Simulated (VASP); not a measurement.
A run of VASP 6.6.1 is set up as follows.

POSCAR

```
InGaAs2
1.0
    8.3206210000      0.0000000000      0.0000000000
    0.0000000000      8.3206210000      0.0000000000
    0.0000000000      0.0000000000      5.9196780000
Ga As In
4 8 4
Direct
   -0.0029623991      0.0007167734     -0.0071534296
   -0.0060289971      0.5008955461     -0.0048744205
    0.4963980453      0.0016677842     -0.0017718869
    0.5012844594      0.5036822372     -0.0033283905
   -0.0078096334      0.2455588351      0.2269366678
    0.2453620950      0.0025331042      0.7678591640
   -0.0040195317      0.7503367838      0.2379311848
    0.2503238640      0.5022800582      0.7631960725
    0.5009984231      0.2557422096      0.2291447271
    0.7505355670      0.0071168967      0.7680117060
    0.4972712974      0.7519721184      0.2308890788
    0.7616781247      0.4930765384      0.7739865243
    0.2532016541      0.2513203041      0.5058319050
    0.2534487510      0.7503966351      0.4973990139
    0.7474894001      0.2454328830      0.5057400082
    0.7506746191      0.7432280595      0.5020430165
```

INCAR.step1

```
ALGO = Normal
EDIFF = 1E-4
ENCUT = 520
GGA = PE
ISMEAR = -1
LASPH = T
LCHARG = F
LREAL = Auto
LWAVE = T
NBANDS = 86
NELM = 100
PREC = Accurate
SIGMA = 0.052
```

File INCAR.step2:

```
ALGO = Normal
EDIFF = 1E-7
ENCUT = 520
ISIF = 2
ISMEAR = -1
ISTART = 1
LASPH = T
LCHARG = T
LELF = T
LMIXTAU = T
LREAL = Auto
LVHAR = T
LWAVE = F
METAGGA = R2SCAN
NBANDS = 86
NELM = 100
PREC = Accurate
SIGMA = 0.052
```

Contents of KPOINTS:

```
k-points
0
Gamma
  2 2 2
```

Potentials or basis: VASP PAW PBE potentials, release 64 (Ga_d, As, In_d).

Launch:

```sh
$ cat potpaw_PBE.64/Ga_d/POTCAR potpaw_PBE.64/As/POTCAR potpaw_PBE.64/In_d/POTCAR > POTCAR
$ cp INCAR.step1 INCAR
$ mpirun -np 1 vasp_std > vasp.out
$ cp INCAR.step2 INCAR
$ mpirun -np 1 vasp_std > vasp.out
```

**Question.** What does it give for the pressure?

**Answer.** 0.1 GPa.

**Question.** Estimate the largest force.

**Answer.** 1.461 eV/Å.

**Question.** What does it give for the band gap on the k mesh?

**Answer.** 0.25 eV.

Forces in eV/Å, atoms in the order of the input:
```
Ga   0.006 -0.168  0.463
Ga   1.062 -0.060  0.856
Ga   0.135  0.150  0.086
Ga   0.046 -0.028 -0.033
As   0.619  0.348  0.214
As   0.299 -0.300  0.091
As   0.343  0.013 -0.664
As  -0.020  0.062  0.520
As  -0.181 -0.224  0.038
As  -0.421 -1.155  0.202
As   0.431  0.002 -0.238
As  -1.315  0.413 -0.484
In  -0.414  0.022 -0.721
In  -0.400  0.154  0.065
In   0.079  0.424 -0.672
In  -0.270  0.345  0.277
```

Caveat: the k points lie up to 0.53 Å⁻¹ apart; the atoms stand as in a frame of molecular dynamics; the PAW data sets were made with another functional, which shifts forces and pressure a little; spin-orbit coupling is left out, which moves the levels of the heavy elements.

Timing: the r2SCAN single point behind this (16 atoms in its input) took 13 min of wall time on one MPI rank of Intel Xeon Platinum 8488C (Sapphire Rapids). The host was shared with other jobs, which can slow a run.
